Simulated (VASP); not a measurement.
# InAg2F5 (P6/mmm) in VASP: a series of runs, part 2 of 2

VASP 6.6.1. The steps go on from the part before.

**3. Relaxation of cell and atoms, PBE**

This run uses another cell than the first one, of 14.65 Å³/atom.

The input, INCAR:

```
SYSTEM = InAg2F5
PREC = Accurate
ENCUT = 600
EDIFF = 1E-6
ISMEAR = 0
SIGMA = 0.1
LREAL = .FALSE.
LASPH = .TRUE.
NELM = 100
ALGO = Normal
ISIF = 3
LWAVE = .FALSE.
LCHARG = .FALSE.
GGA = PE
IBRION = 2
NSW = 90
EDIFFG = -0.04
```

The input, KPOINTS:

```
Automatic mesh
0
G
  6 6 4
  0 0 0
```

The input, POSCAR:

```
InAg2F5
1.0
    4.5739483665      0.0000000000      0.0000000000
   -2.2869741832      3.9611554810      0.0000000000
    0.0000000000      0.0000000000      6.4675462467
In Ag F
1 2 5
Direct
    0.0000000000      0.0000000000      0.5000000000
    0.3333333333      0.6666666667      0.0000000000
    0.6666666667      0.3333333333      0.0000000000
    0.3333333333      0.6666666667      0.6841078909
    0.6666666667      0.3333333333      0.6841078909
    0.6666666667      0.3333333333      0.3158921091
    0.3333333333      0.6666666667      0.3158921091
    0.0000000000      0.0000000000      0.0000000000
```

Potentials or basis: VASP PAW PBE potentials, release 64 (In_d, Ag, F).

On the command line:

```
> cat potpaw_PBE.64/In_d/POTCAR potpaw_PBE.64/Ag/POTCAR potpaw_PBE.64/F/POTCAR > POTCAR
> mpirun -np 1 vasp_std > vasp.out
```

It took 5.9 min on 1 thread of Intel Xeon 6975P-C (Granite Rapids), shared host; peak memory 0.36 GiB.

The run converged. Its results:

```
Free energy                           : -26.0505 eV
Relaxed volume                        : 14.60 Å³/atom
Relaxed cell                          : a = 4.565 Å, b = 4.565 Å, c = 6.472 Å, α = 90.00°, β = 90.00°, γ = 120.00°
Space group after relaxing (to 0.1 Å) : P6/mmm (No. 191)
Energy gained by relaxing             : 0.1 meV/atom
Ionic steps                           : 2
Pressure after relaxing               : 0.0 GPa
Largest force after relaxing          : 0.010 eV/Å
Band gap on the k mesh                : zero (bands 35 and 36 overlap by 0.39 eV)
```

Forces in eV/Å, atoms in the order of the input:
```
In   0.000  0.000  0.000
Ag   0.000  0.000  0.000
Ag   0.000  0.000  0.000
F    0.000  0.000  0.010
F    0.000  0.000  0.010
F    0.000  0.000 -0.010
F    0.000  0.000 -0.010
F    0.000  0.000  0.000
```

Stress tensor (GPa, compression positive):
```
-0.20  0.00  0.00
 0.00 -0.20  0.00
 0.00  0.00  0.27
```

The path:
```csv
step,energy change (eV),largest force (eV/Å),pressure (GPa),volume (Å³)
1,0.0000,0.0410,-0.23,117.18
2,-0.0012,0.0104,-0.04,116.82
```

Final structure:
```
CELL_PARAMETERS angstrom
4.56514 0.00000 0.00000
-2.28257 3.95352 0.00000
0.00000 0.00000 6.47249
ATOMIC_POSITIONS crystal
In 0.00000 0.00000 0.50000
Ag 0.33333 0.66667 0.00000
Ag 0.66667 0.33333 0.00000
F 0.33333 0.66667 0.68441
F 0.66667 0.33333 0.68441
F 0.66667 0.33333 0.31559
F 0.33333 0.66667 0.31559
F 0.00000 0.00000 0.00000
```

Levels at points of the mesh, in eV from the Fermi level:
```
           k point  band 32  band 33  band 34  band 35  band 36  band 37  band 38  band 39
(0.00, 0.00, 0.00)    -1.14    -1.14    -1.14    -1.14    -0.09     3.27     4.70     6.90
(0.50, 0.00, 0.00)    -1.29    -1.02    -0.92    -0.54     0.07     4.02     4.30     5.84
(0.00, 0.00, 0.50)    -1.45    -1.14    -1.14    -0.84     0.53     2.90     5.57     6.86
(0.50, 0.00, 0.50)    -1.53    -1.18    -0.34    -0.06     0.29     4.18     4.89     5.42
```

Caveat: semilocal functionals underestimate gaps, and a narrow one can read as zero; spin-orbit coupling is left out, which moves the levels of the heavy elements.

**4. Single point, PBE**

This run uses another cell than the first one, of 14.72 Å³/atom.

The input, INCAR:

```
PREC     = Accurate       # precision mode
ENCUT    = 520            # plane-wave cutoff, eV
EDIFF    = 1E-6           # SCF threshold, eV
ISMEAR   = 0              # smearing method
SIGMA    = 0.1            # smearing width, eV
LREAL    = False          # projectors in reciprocal space
LASPH    = True           # aspherical terms in the spheres
NELM     = 60             # most SCF steps
ALGO     = Normal         # electronic algorithm
ISIF     = 2              # what is computed and relaxed
LWAVE    = False          # write WAVECAR
LCHARG   = False          # write CHGCAR
GGA      = PE             # functional
NBANDS   = 45             # bands
```

The input, KPOINTS:

```
Automatic mesh
0
Gamma
  12 12 6
```

The input, POSCAR:

```
InAg2F5
1.0
    4.5775453285      0.0000000000      0.0000000000
   -2.2887726642      3.9642705414      0.0000000000
    0.0000000000      0.0000000000      6.4873041094
In Ag F
1 2 5
Direct
    0.0000000000      0.0000000000      0.5000000000
    0.3333333333      0.6666666667      0.0000000000
    0.6666666667      0.3333333333      0.0000000000
    0.3333333333      0.6666666667      0.6855704226
    0.6666666667      0.3333333333      0.6855704226
    0.6666666667      0.3333333333      0.3144295774
    0.3333333333      0.6666666667      0.3144295774
    0.0000000000      0.0000000000      0.0000000000
```

Potentials or basis: VASP PAW PBE potentials, release 64 (In_d, Ag, F).

On the command line:

```
> cat potpaw_PBE.64/In_d/POTCAR potpaw_PBE.64/Ag/POTCAR potpaw_PBE.64/F/POTCAR > POTCAR
> mpirun -np 1 vasp_std > vasp.out
```

OUTCAR:

```text
PREC = Accurate
   ENCUT = 520
   EDIFF = 1E-6
   ISMEAR = 0
   LREAL = False
   LASPH = True
   NELM = 60
   ISIF = 2
   GGA = PE

 ion  position               nearest neighbor table
   1  0.000  0.000  0.500-   4 2.90   5 2.90   6 2.90   7 2.90   4 2.90   7 2.90   5 2.90   6 2.90
                             5 2.90   6 2.90   4 2.90   7 2.90
   2  0.333  0.667  0.000-   4 2.04   7 2.04   3 2.64   8 2.64   3 2.64   8 2.64   8 2.64   3 2.64

[... 1371 lines left out ...]
  -------------------------------------------------------------------------------------
  Total       -0.3312685     -0.3312685      0.0706613     -0.0000000     -0.0000000      0.0000000
  in kB       -4.5084843     -4.5084843      0.9616832     -0.0000000     -0.0000000      0.0000000
  external PRESSURE =      -2.6850951 kB  Pullay stress =       0.0000000 kB

 VOLUME and BASIS-vectors are now :
 -----------------------------------------------------------------------------
  energy-cutoff  :      520.00
  volume of cell :      117.72
      direct lattice vectors                 reciprocal lattice vectors
     4.577545329  0.000000000  0.000000000     0.218457695  0.126126609  0.000000000
    -2.288772664  3.964270541  0.000000000     0.000000000  0.252253218  0.000000000
     0.000000000  0.000000000  6.487304109     0.000000000  0.000000000  0.154147236

 POSITION                                       TOTAL-FORCE (eV/Angst)
 -----------------------------------------------------------------------------------
      0.00000      0.00000      3.24365        -0.000000      0.000000      0.000000
     -0.00000      2.64285      0.00000        -0.000000      0.000000      0.000000
      2.28877      1.32142      0.00000        -0.000000      0.000000      0.000000
     -0.00000      2.64285      4.44750        -0.000000     -0.000000     -0.040461
      2.28877      1.32142      4.44750         0.000000      0.000000     -0.040461
      2.28877      1.32142      2.03980         0.000000      0.000000      0.040461
     -0.00000      2.64285      2.03980        -0.000000      0.000000      0.040461
      0.00000      0.00000      0.00000        -0.000000      0.000000      0.000000
 -----------------------------------------------------------------------------------
    total drift:                                0.000000      0.000000      0.000000

  FREE ENERGIE OF THE ION-ELECTRON SYSTEM (eV)
  ---------------------------------------------------
  free  energy   TOTEN  =       -26.0451139069 eV

  energy  without entropy=      -26.0105292817  energy(sigma->0) =      -26.02782159
```

Run time: 9.1 min. Hardware: 1 thread of Intel Xeon 6975P-C (Granite Rapids), shared host; peak memory 0.47 GiB.

What came out:

```yaml
Free_energy: -26.0451 eV
Pressure: -0.3 GPa
Largest_force: 0.040 eV/Å
Band_gap_on_the_k_mesh: zero (bands 35 and 36 overlap by 0.43 eV)
```

Forces in eV/Å, atoms in the order of the input:
```
In   0.000  0.000  0.000
Ag   0.000  0.000  0.000
Ag   0.000  0.000  0.000
F    0.000  0.000 -0.040
F    0.000  0.000 -0.040
F    0.000  0.000  0.040
F    0.000  0.000  0.040
F    0.000  0.000  0.000
```

Stress tensor (GPa, compression positive):
```
-0.45  0.00  0.00
 0.00 -0.45  0.00
 0.00  0.00  0.10
```

Caveat: semilocal functionals underestimate gaps, and a narrow one can read as zero; spin-orbit coupling is left out, which moves the levels of the heavy elements.

**5. Single point, PBE, collinear spin**

The input, INCAR:

```
PREC = Accurate ; ENCUT = 520
EDIFF = 1E-6 ; ISMEAR = 0
SIGMA = 0.1 ; LREAL = False
LASPH = True ; NELM = 150
ALGO = Normal ; ISIF = 2
LWAVE = False ; LCHARG = True
ISPIN = 2 ; MAGMOM = 0 1 1 0 0 0 0 0
LORBIT = 11 ; LMAXMIX = 4
GGA = PE ; LELF = True
LVHAR = True ; NBANDS = 49
```

The input, KPOINTS:

```
regular mesh
0
Gamma
  6 6 2
```

The input, POSCAR:

```
InAg2F5
1.0
    4.4848208300      0.0000000000      0.0000000000
   -2.2424104100      3.8839687700      0.0000000000
    0.0000000000      0.0000000000      7.6326047700
In Ag F
1 2 5
Direct
    0.0000000000      0.0000000000      0.5000000000
    0.3333333300      0.6666666700      0.0000000000
    0.6666666700      0.3333333300      0.0000000000
    0.3333333300      0.6666666700      0.7729695900
    0.6666666700      0.3333333300      0.7729695900
    0.6666666700      0.3333333300      0.2270304100
    0.3333333300      0.6666666700      0.2270304100
    0.0000000000      0.0000000000      0.0000000000
```

On the command line:

```
> cat potpaw_PBE.64/In_d/POTCAR potpaw_PBE.64/Ag/POTCAR potpaw_PBE.64/F/POTCAR > POTCAR
> mpirun -np 1 vasp_std > vasp.out
```

Wall time 4.7 min (1 thread of Intel Xeon 6975P-C (Granite Rapids), shared host); peak memory 0.4 GiB.

It converged, with:

```
Free energy                                           : -22.2786 eV
Pressure                                              : 22.2 GPa
Largest force                                         : 6.991 eV/Å
Band gap on the k mesh                                : zero (filled and empty bands overlap)
Net moment                                            : 0.00 μB per cell
Valence electrons inside the program's atomic spheres : In 11.11; Ag 10.24; F 6.11, 6.01 (each value once)
```

Forces in eV/Å, atoms in the order of the input:
```
In   0.000  0.000  0.000
Ag   0.000  0.000  0.000
Ag   0.000  0.000  0.000
F    0.000  0.000 -6.991
F    0.000  0.000 -6.991
F    0.000  0.000  6.991
F    0.000  0.000  6.991
F    0.000  0.000  0.000
```

Stress tensor (GPa, compression positive):
```
 6.98  0.00  0.00
 0.00  6.98  0.00
 0.00  0.00 52.49
```

Levels at points of the mesh, in eV from the Fermi level:
Spin up:
| k point | band 32 | band 33 | band 34 | band 35 | band 36 | band 37 | band 38 | band 39 |
| --- | --- | --- | --- | --- | --- | --- | --- | --- |
| (0.00, 0.00, 0.00) | -1.48 | -1.48 | -0.68 | -0.68 | 1.31 | 4.23 | 5.87 | 6.00 |
| (0.50, 0.00, 0.00) | -1.41 | -0.83 | -0.54 | -0.17 | -0.11 | 2.83 | 5.05 | 5.13 |
| (0.00, 0.00, 0.50) | -1.49 | -1.49 | -0.71 | -0.71 | 1.34 | 3.55 | 6.01 | 6.01 |
| (0.50, 0.00, 0.50) | -0.85 | -0.82 | -0.54 | -0.24 | 0.02 | 2.97 | 4.82 | 5.19 |
Spin down:
```
           k point  band 31  band 32  band 33  band 34  band 35  band 36  band 37  band 38  band 39  band 40
(0.00, 0.00, 0.00)    -1.58    -1.48    -1.48    -0.68    -0.68     1.31     4.23     5.87     6.00     6.00
(0.50, 0.00, 0.00)    -1.60    -1.41    -0.83    -0.54    -0.17    -0.11     2.83     5.05     5.13     6.14
(0.00, 0.00, 0.50)    -1.58    -1.49    -1.49    -0.71    -0.71     1.34     3.55     6.01     6.01     6.85
(0.50, 0.00, 0.50)    -1.65    -0.85    -0.82    -0.54    -0.24     0.02     2.97     4.82     5.19     6.41
```

Caveat: the k points lie up to 0.41 Å⁻¹ apart; semilocal functionals underestimate gaps, and a narrow one can read as zero; spin-orbit coupling is left out, which moves the levels of the heavy elements; forces of over 1 eV/Å act on the atoms, so gaps and moduli don't describe the material at rest.

**6. Summary**

| task | spin | cell | k mesh | cutoff (eV) | gap on the mesh (eV) | pressure (GPa) | relaxed volume (Å³/atom) | largest force (eV/Å) |
| --- | --- | --- | --- | --- | --- | --- | --- | --- |
| relaxation of cell and atoms | off | relaxed from a = 4.485, b = 4.485, c = 7.633 Å, angles 90.0, 90.0, 120.0°, 8 atoms, atomic positions A | 6 × 6 × 2 | 600 | none | 0.0 | 14.52 | 0.01 |
| relaxation of cell and atoms | off | relaxed from a = 4.574, b = 4.574, c = 6.468 Å, angles 90.0, 90.0, 120.0°, 8 atoms, atomic positions B | 6 × 6 × 4 | 600 | none | 0.0 | 14.60 | 0.01 |
| single point | off | a = 4.578, b = 4.578, c = 6.487 Å, angles 90.0, 90.0, 120.0°, 8 atoms, atomic positions C | 12 × 12 × 6 | 520 | none | -0.3 | - | 0.04 |
| single point | collinear | a = 4.485, b = 4.485, c = 7.633 Å, angles 90.0, 90.0, 120.0°, 8 atoms, atomic positions A | 6 × 6 × 2 | 520 | none | 22.2 | - | 6.99 |

Alike in all rows: level PBE; potentials or basis VASP PAW PBE potentials, release 64 (In_d, Ag, F); smearing gaussian 0.1 eV.

Caveats: some runs use coarse meshes; semilocal functionals underestimate gaps, and a narrow one can read as zero; spin-orbit coupling is left out, which moves the levels of the heavy elements; a cell axis changed by over 15 % at a fixed basis, so the end point is rough (at least some runs); forces of over 1 eV/Å act on the atoms, so gaps and moduli don't describe the material at rest (at least some runs).

Absolute energies hang on the potentials; compare differences alone.
